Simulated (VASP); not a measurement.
# Zr (P6_3/mmc) in VASP: notebook

The runs below take Zr through relaxation of cell and atoms, with PBE.

All numbers are computed with VASP 6.6.1; they aren't measurements. Logs are shortened: lines on timing, memory, paths and dates and some standing lists are left out, and cuts for length are marked.

## Step 1: The cell of the first run

The structure is hexagonal, space group P6_3/mmc (No. 194). The conventional cell has a = 2.541 Å, b = 2.541 Å, c = 4.117 Å, α = 90.00°, β = 90.00°, γ = 120.00°. Zr (site symmetry -6m2) has 12 Zr at 2.53 to 2.54 Å within 3.3 Å.

## Step 2: Relaxation of cell and atoms, PBE, target pressure 200 GPa, at which the enthalpy is minimised

The input, INCAR:

```
PREC = Accurate
ENCUT = 600
EDIFF = 1E-6
ISMEAR = -1
SIGMA = 0.1
LREAL = False
LASPH = True
NELM = 100
ALGO = Normal
ISIF = 3
LWAVE = False
LCHARG = False
GGA = PE
IBRION = 2
NSW = 60
EDIFFG = -0.005
PSTRESS = 2000.0
```

The input, KPOINTS:

```
regular mesh
0
Gamma
  17 17 9
```

The input, POSCAR:

```
Zr
1.0
    2.5413186285      0.0000000000      0.0000000000
   -1.2706593142      2.2008464914      0.0000000000
    0.0000000000      0.0000000000      4.1169361781
Zr
2
Direct
    0.3333333333      0.6666666667      0.2500000000
    0.6666666667      0.3333333333      0.7500000000
```

Potentials or basis: VASP PAW PBE potentials, release 64 (Zr_sv).

The run is started by

```
$ cat potpaw_PBE.64/Zr_sv/POTCAR > POTCAR
$ mpirun -np 1 vasp_std > vasp.out
```

OUTCAR:

```text
PREC = Accurate
   ENCUT = 600
   EDIFF = 1E-6
   ISMEAR = -1
   LREAL = False
   LASPH = True
   NELM = 100
   ISIF = 3
   GGA = PE
   IBRION = 2
   NSW = 60
   EDIFFG = -0.005
   PSTRESS = 2000.0

 ion  position               nearest neighbor table
   1  0.333  0.667  0.250-   2 2.53   2 2.53   2 2.53   2 2.53   2 2.53   2 2.53   2 3.58   2 3.58
                             2 3.58   2 3.58   2 3.58   2 3.58
   2  0.667  0.333  0.750-   1 2.53   1 2.53   1 2.53   1 2.53   1 2.53   1 2.53   1 3.58   1 3.58
                             1 3.58   1 3.58   1 3.58   1 3.58

  LATTYP: Found a hexagonal cell.
 ALAT       =     2.5413186285
 C/A-ratio  =     1.6200000000

  Lattice vectors:

 A1 = (   2.5413186285,   0.0000000000,   0.0000000000)
 A2 = (  -1.2706593142,   2.2008464914,   0.0000000000)
 A3 = (   0.0000000000,   0.0000000000,   4.1169361781)

Analysis of symmetry for initial positions (statically):
=====================================================================
 Subroutine PRICEL returns:
 Original cell was already a primitive cell.

 Routine SETGRP: Setting up the symmetry group for a
 hexagonal supercell.

 Subroutine GETGRP returns: Found 24 space group operations
 (whereof 12 operations were pure point group operations)
 out of a pool of 24 trial point group operations.

The static configuration has the point symmetry D_3d.
 The point group associated with its full space group is D_6h.

Analysis of symmetry for dynamics (positions and initial velocities):
=====================================================================
 Subroutine PRICEL returns:
 Original cell was already a primitive cell.

 Routine SETGRP: Setting up the symmetry group for a
 hexagonal supercell.

 Subroutine GETGRP returns: Found 24 space group operations
 (whereof 12 operations were pure point group operations)
 out of a pool of 24 trial point group operations.

The dynamic configuration has the point symmetry D_3d.
 The point group associated with its full space group is D_6h.

 Subroutine INISYM returns: Found 24 space group operations
 (whereof 12 operations are pure point group operations),
 and found     1 'primitive' translations

----------------------------------------------------------------------------------------

                                     Primitive cell

  volume of cell :      23.0262

[... 95 lines left out ...]
   ISYM   =      2    0-nonsym 1-usesym 2-fastsym
   POTIM  = 0.5000    time-step for ionic-motion
   TEBEG  =    0.0;   TEEND  =   0.0 temperature during run
   PSTRESS= 2000.0 pullay stress
   NELECT =      24.0000    total number of electrons
   NUPDOWN=      -1.0000    fix difference up-down
   EMIN   =  10.00;   EMAX   =-10.00  energy-range for DOS
   EFERMI =   0.00;   METHOD = LEGACY
   ISMEAR =    -1;   SIGMA  =   0.10  broadening in eV -4-tet -1-fermi 0-gaus
   EFERMI_NEDOS =   21; number of points for ismear=-14 and -15
   IALGO  =     38    algorithm
   IMIX   =      4    mixing-type and parameters
     AMIX     =   0.40;   BMIX     =  1.00
     AMIX_MAG =   1.60;   BMIX_MAG =  1.00
  volume/ion in A,a.u.               =      11.51        77.69
  Fermi-wavevector in a.u.,A,eV,Ry     =   1.659858  3.136677 37.485795  2.755128
  Thomas-Fermi vector in A             =   2.747194
   LORBIT       =      0    0 simple, 1 ext, 2 COOP (PROOUT), +10 PAW based schemes
   GGA     = PE    functional components
   LHFCALC =     F    Hartree Fock is set to
   AEXX    =    0.0000 exact exchange contribution
   IVDW    =     0    specifies the selected vdW correction
   LEPSILON=     F    determine dielectric tensor
   LRPA    =     F    only Hartree local field effects (RPA)
 conjugate gradient relaxation of ions
 non-spin polarized calculation
  energy-cutoff  :      600.00
  volume of cell :       23.03
 maximum number of plane-waves:       785
   NGX = 11   NGY = 11   NGZ = 17

--------------------------------------- Ionic step        1  -------------------------------------------

 number of electron      24.0000000 magnetization

 Free energy of the ion-electron system (eV)
  ---------------------------------------------------
  ext. energy  EPLUGINS =         0.00000000
  ---------------------------------------------------
  free energy    TOTEN  =        -7.98996922 eV

  energy without entropy =       -7.95245244  energy(sigma->0) =       -7.97121083

------------------------ aborting loop because EDIFF is reached ----------------------------------------

  FORCE on cell =-STRESS in cart. coord.  units (eV):
  Direction    XX          YY          ZZ          XY          YZ          ZX
  --------------------------------------------------------------------------------------
  -------------------------------------------------------------------------------------
  Total       28.0470084     28.0470084     31.9825888      0.0000000     -0.0000000      0.0000000
  in kB     1951.5250067   1951.5250067   2225.3646780      0.0000000     -0.0000000      0.0000000
  external PRESSURE =      42.8048971 kB  Pullay stress =    2000.0000000 kB
[... 253 lines left out ...]
--------------------------------------- Ionic step        8  -------------------------------------------

 number of electron      24.0000000 magnetization

 Free energy of the ion-electron system (eV)
  ---------------------------------------------------
  ext. energy  EPLUGINS =         0.00000000
  ---------------------------------------------------
  free energy    TOTEN  =        -8.39672779 eV

  energy without entropy =       -8.36622639  energy(sigma->0) =       -8.38147709

 E-fermi :  19.1990     XC(G=0): -14.7007

 val. band max:       19.1858987469   @ k =   0.0588   0.0588   0.2222
 cond. band min:      19.2224598076   @ k =   0.0588   0.0588   0.3333
 fundamental gap:      0.0365610606
 Fermi energy:        19.1989769631

 k-point     1 :       0.0000    0.0000    0.0000
  band No.  band energies     occupation
      1     -30.4379      2.00000
      2     -29.1692      2.00000
      3     -10.5754      2.00000
      4      -5.0830      2.00000
      5      -4.6482      2.00000
      6      -4.6482      2.00000
[... 433 lines left out ...]
      3      -9.0430      2.00000
      4      -8.3589      2.00000
      5      -8.2641      2.00000
      6      -6.1171      2.00000
[... 8 lines left out ...]
     15      21.9531      0.00000
     16      22.5790      0.00000

 [... further k-points ...]

------------------------ aborting loop because EDIFF is reached ----------------------------------------

  FORCE on cell =-STRESS in cart. coord.  units (eV):
  Direction    XX          YY          ZZ          XY          YZ          ZX
  --------------------------------------------------------------------------------------
  -------------------------------------------------------------------------------------
  Total       28.9771911     28.9771911     28.9837242      0.0000000     -0.0000000      0.0000000
  in kB     1999.6422946   1999.6422947   2000.0931230      0.0000002     -0.0000000      0.0000000
  external PRESSURE =      -0.2074292 kB  Pullay stress =    2000.0000000 kB
[... 21 lines left out ...]
  energy  without entropy=       -8.3662263851  energy(sigma->0) =       -8.38147709

  enthalpy is  TOTEN    =        20.5856469291 eV   P V=       28.9823747182

 reached required accuracy - stopping structural energy minimisation
```

CONTCAR:

```text
Zr
   1.00000000000000
     2.4650158780694684    0.0000000001036169    0.0000000000000000
    -1.2325079388965006    2.1347663711265263    0.0000000000000000
    -0.0000000000000000   -0.0000000000000000    4.4120911915997310
  Zr
     2
Direct
     0.3333333332999970    0.6666666667000030    0.2500000000000000
     0.6666666667000030    0.3333333332999970    0.7500000000000000

  0.00000000E+00  0.00000000E+00  0.00000000E+00
  0.00000000E+00  0.00000000E+00  0.00000000E+00
```

Run time: 3.4 min. Hardware: 1 thread of Intel Xeon Platinum 8488C (Sapphire Rapids), shared host; peak memory 0.2 GiB.

Results:

```yaml
Free_energy: -8.3967 eV
Relaxed_volume: 11.61 Å³/atom
Relaxed_cell: a = 2.465 Å, b = 2.465 Å, c = 4.412 Å, α = 90.00°, β = 90.00°, γ = 120.00°
Space_group_after_relaxing_to_0.1_Å: P6_3/mmc (No. 194)
Energy_change_on_relaxing_the_run_minimises_the_enthalpy: -203.4 meV/atom
Ionic_steps: 8
Pressure_after_relaxing: 200.0 GPa
Band_gap_on_the_k_mesh: zero (bands 12 and 13 overlap by 1.72 eV)
```

Step by step:
```tsv
step	energy change (eV)	largest force (eV/Å)	pressure (GPa)	volume (Å³)
1	0.0000	0.0000	204.28	23.03
2	-1.3280	0.0000	179.43	24.00
3	-1.1092	0.0000	183.82	23.82
4	-0.5064	0.0000	198.11	23.30
5	-0.6428	0.0000	194.92	23.41
6	-0.4131	0.0000	199.86	23.22
7	-0.4093	0.0000	199.90	23.22
8	-0.4068	0.0000	199.98	23.22
```

Final structure:
```
Zr
1.0
     2.46502    0.00000    0.00000
    -1.23251    2.13477    0.00000
     0.00000    0.00000    4.41209
Zr
2
Direct
  0.33333 0.66667 0.25000
  0.66667 0.33333 0.75000
```

Levels at points of the mesh, in eV from the Fermi level:
```csv
k point,band 8,band 9,band 10,band 11,band 12,band 13,band 14,band 15,band 16
"(0.00, 0.00, 0.00)",-23.35,-4.47,-4.20,-1.04,0.82,0.82,1.93,1.93,5.03
```

Caveat: the cell is relaxed towards a set pressure, so the run minimises the enthalpy, not the energy.

## Step 3: Relaxation of cell and atoms, PBE, target pressure 200 GPa, at which the enthalpy is minimised

This run uses another cell than the first one, of 11.58 Å³/atom.

The input, INCAR:

```
SYSTEM = Zr
PREC     = Accurate       ! precision mode
ENCUT    = 600            ! plane-wave cutoff, eV
EDIFF    = 1E-6           ! SCF threshold, eV
ISMEAR   = -1             ! smearing method
SIGMA    = 0.1            ! smearing width, eV
LREAL    = .False.        ! projectors in reciprocal space
LASPH    = .True.         ! aspherical terms in the spheres
NELM     = 60             ! most SCF steps
ALGO     = Normal         ! electronic algorithm
ISIF     = 3              ! what is computed and relaxed
LWAVE    = .False.        ! write WAVECAR
LCHARG   = .False.        ! write CHGCAR
GGA      = PE             ! functional
IBRION   = 2              ! ionic algorithm
NSW      = 32             ! ionic steps
EDIFFG   = -0.005         ! ionic threshold
PSTRESS  = 2000.0
```

The input, KPOINTS:

```
Automatic mesh
0
Gamma
  17 17 9
  0 0 0
```

The input, POSCAR:

```
Zr
1.0
    2.4612729064      0.0000000000      0.0000000000
   -1.2306364532      2.1315248626      0.0000000000
    0.0000000000      0.0000000000      4.4144607799
Zr
2
Direct
    0.3333333333      0.6666666667      0.2500000000
    0.6666666667      0.3333333333      0.7500000000
```

Potentials or basis: VASP PAW PBE potentials, release 64 (Zr_sv).

The run is started by

```
$ cat potpaw_PBE.64/Zr_sv/POTCAR > POTCAR
$ mpirun -np 1 vasp_std > vasp.out
```

It took 2.1 min on 1 thread of Intel Xeon Platinum 8488C (Sapphire Rapids), shared host; peak memory 0.19 GiB.

The run converged. Its results:

```yaml
Free_energy: -8.3974 eV
Relaxed_volume: 11.61 Å³/atom
Relaxed_cell: a = 2.465 Å, b = 2.465 Å, c = 4.413 Å, α = 90.00°, β = 90.00°, γ = 120.00°
Space_group_after_relaxing_to_0.1_Å: P6_3/mmc (No. 194)
Energy_change_on_relaxing_the_run_minimises_the_enthalpy: -36.4 meV/atom
Ionic_steps: 5
Pressure_after_relaxing: 200.0 GPa
Band_gap_on_the_k_mesh: zero (bands 12 and 13 overlap by 1.73 eV)
```

Step by step:
| step | energy change (eV) | largest force (eV/Å) | pressure (GPa) | volume (Å³) |
| --- | --- | --- | --- | --- |
| 1 | 0.0000 | 0.0000 | 201.66 | 23.16 |
| 2 | -0.4960 | 0.0000 | 190.53 | 23.56 |
| 3 | -0.0785 | 0.0000 | 199.90 | 23.22 |
| 4 | -0.0696 | 0.0000 | 200.04 | 23.21 |
| 5 | -0.0729 | 0.0000 | 200.00 | 23.22 |

Final structure:
```
Zr
1.0
     2.46486    0.00000    0.00000
    -1.23243    2.13463    0.00000
     0.00000    0.00000    4.41266
Zr
2
Direct
  0.33333 0.66667 0.25000
  0.66667 0.33333 0.75000
```

Levels at points of the mesh, in eV from the Fermi level:
```tsv
k point	band 8	band 9	band 10	band 11	band 12	band 13	band 14	band 15	band 16
(0.00, 0.00, 0.00)	-23.35	-4.47	-4.20	-1.04	0.82	0.82	1.93	1.93	5.03
```

Caveat: the cell is relaxed towards a set pressure, so the run minimises the enthalpy, not the energy.

The gap in the log of VASP goes by the Fermi energy; the results here count the filled bands.